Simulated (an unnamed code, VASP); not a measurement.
# One calculation of SiBi, two programs

Contents of INCAR:

```
SYSTEM = SiBi
PREC = Accurate
ENCUT = 600
EDIFF = 1E-6
ISMEAR = 0
SIGMA = 0.1
LREAL = .FALSE.
LASPH = .TRUE.
NELM = 60
ALGO = Normal
ISIF = 3
LWAVE = .FALSE.
LCHARG = .FALSE.
GGA = PE
IBRION = 2
NSW = 100
EDIFFG = -0.01
```

File KPOINTS:

```
regular mesh
0
G
  16 16 16
  0 0 0
```

Contents of POSCAR:

```
SiBi
1.0
    0.0000000000      2.9314117423      2.9314117423
    2.9314117423      0.0000000000      2.9314117423
    2.9314117423      2.9314117423      0.0000000000
Si Bi
1 1
Direct
    0.5000000000      0.5000000000      0.5000000000
    0.0000000000      0.0000000000      0.0000000000
```

Input for the unnamed code:

```yaml
crystal:
  lattice:
    - [0.0, 2.9314117423, 2.9314117423]
    - [2.9314117423, 0.0, 2.9314117423]
    - [2.9314117423, 2.9314117423, 0.0]
  atoms:
    - { symbol: Si, position: [0.5, 0.5, 0.5] }
    - { symbol: Bi, position: [0.0, 0.0, 0.0] }
basis:
  ecutwfc: 420
kpoints:
  mp_grid: { grid: [16, 16, 16] }
hamiltonian:
  xc: pbe
scf:
  occupations: { method: gaussian, width: 0.1 }
output:
  forces: true
  stress: true
  eigenvalues: true
relax:
  adjacent_minimum: "off"
  f_tol: 0.01
  max_steps: 80
  cell: { stress_tol: 0.05 }
```

Alike in both runs: task relaxation of cell and atoms; functional PBE; k mesh 16 × 16 × 16; occupations gaussian, width 0.1 eV; no spin polarisation.

|  | VASP | unnamed code |
| --- | --- | --- |
| version | VASP 6.6.1 | unnamed code |
| potentials or method | VASP PAW PBE potentials, release 64 (Si, Bi_d) | scalar-relativistic, plane waves, PAW |
| plane-wave cutoff (eV) | 600 | 420 |
| valence electrons in the cell | 19 | 19 |

The unnamed code gave:

```
gap on the k mesh at the Fermi level, each at its own relaxed structure (eV)  : none
relaxed volume (Å³/atom)                                                      : 25.42
relaxed length of the cell vector where the two differ most in proportion (Å) : 4.158
```

Task: What did VASP give for the same quantities?

Result: gap on the k mesh at the Fermi level, each at its own relaxed structure (eV): none; relaxed volume (Å³/atom): 25.41; relaxed length of the cell vector where the two differ most in proportion (Å): 4.158.

A gap of «none» marks a metal or a gap that the smearing closes.

Spin-orbit coupling is off throughout.

Run times:

- unnamed code: 42 s of wall time on 1 thread of an Arm Neoverse N1, started by `dft run input.yaml --threads 1 --pin off --max-ram 2560MiB --backend cpu --events-out ev --progress --plain --runs-dir out`.

Each time is that of a single run on a host shared with other jobs, which can slow it. The unnamed code's time covers its whole relaxation, of 4 steps. The unnamed code was a development build. These times show the scale of the cost.
